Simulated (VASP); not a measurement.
# Ni3Ge (P1) in VASP: single point with r2SCAN

Aim: the single point of Ni3Ge with r2SCAN.

Program: VASP 6.6.1. These are calculated values, not measurements. Logs are shortened: lines on timing, memory, paths and dates and some standing lists are left out, and cuts for length are marked.

## Step 1: The cell of the first run

The typed cell holds 4 atoms: a = 3.492 Å, b = 3.519 Å, c = 3.520 Å, α = 91.12°, β = 89.57°, γ = 88.92°.

## Step 2: Single point, r2SCAN

The input, POSCAR:

```
Ni3Ge
1.0
    3.4921308755      0.0330371922      0.0133476459
    0.0330371922      3.5189143404     -0.0344976617
    0.0133476459     -0.0344976617      3.5199447481
Ni Ge
3 1
Direct
    0.4739496166      0.0232595574      0.5124385135
   -0.0224428142      0.4625648026      0.4958186937
    0.4663278887      0.5002115001     -0.0363427871
   -0.0032233850      0.0275891387     -0.0046931609
```

The input, INCAR.step1:

```
SYSTEM = Ni3Ge
  ALGO = All
  EDIFF = 1E-5
  ENCUT = 690
  GGA = PE
  GGA_COMPAT = .FALSE.
  ISEARCH = 1
  ISMEAR = 0
  LASPH = .TRUE.
  LCHARG = .FALSE.
  LREAL = .FALSE.
  LWAVE = .TRUE.
  NBANDS = 30
  NELM = 300
  PREC = Accurate
  SIGMA = 0.1
```

The input, INCAR.step2:

```
SYSTEM = Ni3Ge
  ALGO = All
  EDIFF = 1E-6
  ENCUT = 690
  GGA_COMPAT = .FALSE.
  ISEARCH = 1
  ISIF = 2
  ISMEAR = 0
  ISTART = 1
  LASPH = .TRUE.
  LCHARG = .FALSE.
  LMIXTAU = .TRUE.
  LREAL = .FALSE.
  LWAVE = .FALSE.
  METAGGA = R2SCAN
  NBANDS = 30
  NELM = 300
  PREC = Accurate
  SIGMA = 0.1
```

The input, KPOINTS:

```
k-points
0
G
  1 1 1
  0 0 0
```

Potentials or basis: VASP PAW PBE potentials, release 64 (Ni, Ge_d).

The run is started by

```sh
cat potpaw_PBE.64/Ni/POTCAR potpaw_PBE.64/Ge_d/POTCAR > POTCAR
cp INCAR.step1 INCAR
mpirun -np 4 vasp_gam > vasp.out
cp INCAR.step2 INCAR
mpirun -np 4 vasp_gam > vasp.out
```

OUTCAR:

```text
SYSTEM = Ni3Ge
   EDIFF = 1E-6
   ENCUT = 690
   ISIF = 2
   ISMEAR = 0
   ISTART = 1
   LASPH = .TRUE.
   LREAL = .FALSE.
   METAGGA = R2SCAN
   NELM = 300
   PREC = Accurate

 ion  position               nearest neighbor table
   1  0.474  0.023  0.512-   3 2.29   2 2.30   2 2.36   4 2.37   3 2.46   4 2.48   4 2.50   4 2.57
                             3 2.58   2 2.62   3 2.64   2 2.65
   2  0.978  0.463  0.496-   1 2.30   4 2.31   4 2.35   1 2.36   3 2.38   3 2.42   3 2.53   3 2.60
                             1 2.62   4 2.63   1 2.65   4 2.68
   3  0.466  0.500  0.964-   1 2.29   4 2.36   2 2.38   2 2.42   4 2.45   1 2.46   4 2.47   2 2.53
                             1 2.58   2 2.60   1 2.64   4 2.65
   4  0.997  0.028  0.995-   2 2.31   2 2.35   3 2.36   1 2.37   3 2.45   3 2.47   1 2.48   1 2.50
                             1 2.57   2 2.63   3 2.65   2 2.68

  LATTYP: Found a triclinic cell.
 ALAT       =     3.4923126531
 B/A-ratio  =     1.4062617077
 C/A-ratio  =     1.7449356433
 COS(alpha) =     0.0048799845
 COS(beta)  =     0.5882935435
 COS(gamma) =     0.6976270717

  Lattice vectors:

 A1 = (  -3.4921308755,  -0.0330371922,  -0.0133476459)
 A2 = (  -3.4590936833,   3.4858771482,  -0.0478453076)
 A3 = (  -3.5385157136,  -3.5174538709,  -3.4987947323)

Analysis of symmetry for initial positions (statically):
=====================================================================
 Subroutine PRICEL returns:
 Original cell was already a primitive cell.

 Routine SETGRP: Setting up the symmetry group for a
 triclinic supercell.

 Subroutine GETGRP returns: Found  1 space group operations
 (whereof  1 operations were pure point group operations)
 out of a pool of  2 trial point group operations.

The static configuration has the point symmetry C_1 .

Analysis of symmetry for dynamics (positions and initial velocities):
=====================================================================
 Subroutine PRICEL returns:
 Original cell was already a primitive cell.

 Routine SETGRP: Setting up the symmetry group for a
 triclinic supercell.

 Subroutine GETGRP returns: Found  1 space group operations
 (whereof  1 operations were pure point group operations)
 out of a pool of  2 trial point group operations.

The dynamic configuration has the point symmetry C_1 .

 Subroutine INISYM returns: Found  1 space group operations
 (whereof  1 operations are pure point group operations),
 and found     1 'primitive' translations

----------------------------------------------------------------------------------------

                                     Primitive cell

  volume of cell :      43.2462

  direct lattice vectors                    reciprocal lattice vectors
     3.492130876  0.033037192  0.013347646     0.286387903 -0.002699648 -0.001112442
     0.033037192  3.518914340 -0.034497662    -0.002699648  0.284231312  0.002795882
     0.013347646 -0.034497662  3.519944748    -0.001112442  0.002795882  0.284126988

  length of vectors
     3.492312653  3.519238509  3.520139099     0.286402787  0.284257883  0.284142922

  position of ions in fractional coordinates (direct lattice)
     0.473949617  0.023259557  0.512438514
     0.977557186  0.462564803  0.495818694
     0.466327889  0.500211500  0.963657213
     0.996776615  0.027589139  0.995306839

  ion indices of the primitive-cell ions
   primitive index   ion index
                 1           1
                 2           2
                 3           3
                 4           4

----------------------------------------------------------------------------------------

 KPOINTS: k-points

Automatic generation of k-mesh.
 Grid dimensions read from file:
 generate k-points for:    1    1    1

 Generating k-lattice:

  Cartesian coordinates                     Fractional coordinates (reciprocal lattice)
     0.286387903 -0.002699648 -0.001112442     1.000000000  0.000000000  0.000000000
    -0.002699648  0.284231312  0.002795882     0.000000000  1.000000000 -0.000000000
    -0.001112442  0.002795882  0.284126988     0.000000000  0.000000000  1.000000000

  Length of vectors
     0.286402787  0.284257883  0.284142922

  Shift w.r.t. Gamma in fractional coordinates (k-lattice)
     0.000000000  0.000000000  0.000000000

 Subroutine IBZKPT returns following result:
 ===========================================

 Found      1 irreducible k-points:

 Following reciprocal coordinates:
            Coordinates               Weight
  0.000000  0.000000  0.000000      1.000000
   k-points           NKPTS =      1   k-points in BZ     NKDIM =      1   number of bands    NBANDS=     32
   number of dos      NEDOS =    301   number of ions     NIONS =      4
   total plane-waves  NPLWV =  27000
   dimension x,y,z NGX =    30 NGY =   30 NGZ =   30
   dimension x,y,z NGXF=    60 NGYF=   60 NGZF=   60
   ions per type =               3   1
   NGX,Y,Z   is equivalent  to a cutoff of  14.28, 14.17, 14.17 a.u.
   NGXF,Y,Z  is equivalent  to a cutoff of  28.56, 28.34, 28.34 a.u.
 SYSTEM =  Ni3Ge
   PREC   = accura    normal or accurate (medium, high low for compatibility)
   ISTART =      1    job   : 0-new  1-cont  2-samecut
   ICHARG =      0    charge: 1-file 2-atom 10-const
   ISPIN  =      1    spin polarized calculation?
   LNONCOLLINEAR =      F non collinear calculations
   LSORBIT =      F    spin-orbit coupling
   LASPH  =      T    aspherical Exc in radial PAW
   ENCUT  =  690.0 eV  50.71 Ry    7.12 a.u.   7.48  7.54  7.54*2*pi/ulx,y,z
   NELM   =    300;   NELMIN=  2; NELMDL=  0     # of ELM steps
   EDIFF  = 0.1E-05   stopping-criterion for ELM
   LREAL  =      F    real-space projection
   EDIFFG = 0.1E-04   stopping-criterion for IOM
   NSW    =      0    number of steps for IOM
   IBRION =     -1    ionic relax: 0-MD 1-quasi-New 2-CG
   NFREE  =      0    steps in history (QN), initial steepest desc. (CG)
   ISIF   =      2    stress and relaxation
   ISYM   =      2    0-nonsym 1-usesym 2-fastsym
   POTIM  = 0.5000    time-step for ionic-motion
   TEBEG  =    0.0;   TEEND  =   0.0 temperature during run
   PSTRESS=    0.0 pullay stress
   NELECT =      44.0000    total number of electrons
   NUPDOWN=      -1.0000    fix difference up-down
   EMIN   =  10.00;   EMAX   =-10.00  energy-range for DOS
   EFERMI =   0.00;   METHOD = LEGACY
   ISMEAR =     0;   SIGMA  =   0.10  broadening in eV -4-tet -1-fermi 0-gaus
   EFERMI_NEDOS =   21; number of points for ismear=-14 and -15
   IALGO  =     58    algorithm
   IMIX   =      4    mixing-type and parameters
     AMIX     =   0.40;   BMIX     =  1.00
     AMIX_MAG =   1.60;   BMIX_MAG =  1.00
  volume/ion in A,a.u.               =      10.81        72.96
  Fermi-wavevector in a.u.,A,eV,Ry     =   1.646555  3.111538 36.887362  2.711145
  Thomas-Fermi vector in A             =   2.736164
   LORBIT       =      0    0 simple, 1 ext, 2 COOP (PROOUT), +10 PAW based schemes
   METAGGA = R2SCAN    functional components
   LHFCALC =     F    Hartree Fock is set to
   AEXX    =    0.0000 exact exchange contribution
   IVDW    =     0    specifies the selected vdW correction
   LEPSILON=     F    determine dielectric tensor
   LRPA    =     F    only Hartree local field effects (RPA)
 non-spin polarized calculation
 Gauss-broadening in eV      SIGMA  =   0.10
  energy-cutoff  :      690.00
  volume of cell :       43.25
 maximum number of plane-waves:       896
 NGX is ok and might be reduce to    30
   NGX = 15   NGY = 15   NGZ = 15

 number of electron      44.0000004 magnetization

 Free energy of the ion-electron system (eV)
  ---------------------------------------------------
  ext. energy  EPLUGINS =         0.00000000
  ---------------------------------------------------
  free energy    TOTEN  =       -40.56124519 eV

  energy without entropy =      -40.43568060  energy(sigma->0) =      -40.49846290

 E-fermi :  10.1241     XC(G=0): -14.7290

 val. band max:       10.0987624952   @ k =   0.0000   0.0000   0.0000
 cond. band min:      10.1387705696   @ k =   0.0000   0.0000   0.0000
 fundamental gap:      0.0400080744
 Fermi energy:        10.1241066729

 k-point     1 :       0.0000    0.0000    0.0000
  band No.  band energies     occupation
      1     -13.9240      2.00000
      2     -13.8876      2.00000
      3     -13.8391      2.00000
      4     -13.7394      2.00000
      5     -13.7160      2.00000
      6      -2.4120      2.00000
      7       4.8558      2.00000
      8       6.2188      2.00000
      9       6.3206      2.00000
     10       6.3807      2.00000
     11       6.4839      2.00000
     12       6.5692      2.00000
     13       8.1223      2.00000
     14       8.4740      2.00000
     15       8.6556      2.00000
     16       9.0634      2.00000
     17       9.3033      2.00000
     18       9.5798      2.00000
     19       9.7954      2.00000
     20       9.9487      1.98664
     21      10.0066      1.90078
     22      10.0988      1.28169
     23      10.1388      0.82899
     24      10.3430      0.00190
     25      15.0193      0.00000
     26      17.5354      0.00000
     27      17.8931      0.00000
     28      21.7331      0.00000
     29      21.8685      0.00000
     30      22.4118      0.00000
     31      24.5621      0.00000
     32      25.0368      0.00000

------------------------ aborting loop because EDIFF is reached ----------------------------------------

  FORCE on cell =-STRESS in cart. coord.  units (eV):
  Direction    XX          YY          ZZ          XY          YZ          ZX
  --------------------------------------------------------------------------------------
  -------------------------------------------------------------------------------------
  Total       18.9724145     -0.2805135     10.6615670     -0.2075577      1.5559752     -0.2685547
  in kB      702.8862419    -10.3924098    394.9876167     -7.6895563     57.6454593     -9.9493601
  external PRESSURE =     362.4938163 kB  Pullay stress =       0.0000000 kB

 VOLUME and BASIS-vectors are now :
 -----------------------------------------------------------------------------
  energy-cutoff  :      690.00
  volume of cell :       43.25
      direct lattice vectors                 reciprocal lattice vectors
     3.492130876  0.033037192  0.013347646     0.286387903 -0.002699648 -0.001112442
     0.033037192  3.518914340 -0.034497662    -0.002699648  0.284231312  0.002795882
     0.013347646 -0.034497662  3.519944748    -0.001112442  0.002795882  0.284126988

 POSITION                                       TOTAL-FORCE (eV/Angst)
 -----------------------------------------------------------------------------------
      1.66270      0.07983      1.80928         1.520290      1.164366      0.980270
      3.43566      1.64292      1.74235        -0.218038     -3.241126     -1.545300
      1.65787      1.74236      3.38099        -0.057819      4.007407      0.377134
      3.49507      0.09568      3.51578        -1.244433     -1.930648      0.187897
 -----------------------------------------------------------------------------------
    total drift:                                0.003923      0.011337      0.002669

  FREE ENERGIE OF THE ION-ELECTRON SYSTEM (eV)
  ---------------------------------------------------
  free  energy   TOTEN  =       -40.5612451922 eV

  energy  without entropy=      -40.4356673274  energy(sigma->0) =      -40.49845626
```

Wall time 36 s (4 MPI ranks of Intel Xeon 6975P-C (Granite Rapids), shared host); peak memory 0.11 GiB.

What came out:

```yaml
Free_energy: -40.5612 eV
Pressure: 36.2 GPa
Largest_force: 4.026 eV/Å
```

Forces in eV/Å, atoms in the order of the input:
```
Ni   1.520  1.164  0.980
Ni  -0.218 -3.241 -1.545
Ni  -0.058  4.007  0.377
Ge  -1.244 -1.931  0.188
```

Caveat: the k points lie up to 1.80 Å⁻¹ apart, too coarse for converged energies, forces and pressures; the PAW data sets were made with another functional, which shifts forces and pressure a little. Spin polarisation is off, so any magnetic state and its effect on volume and gap are missing.
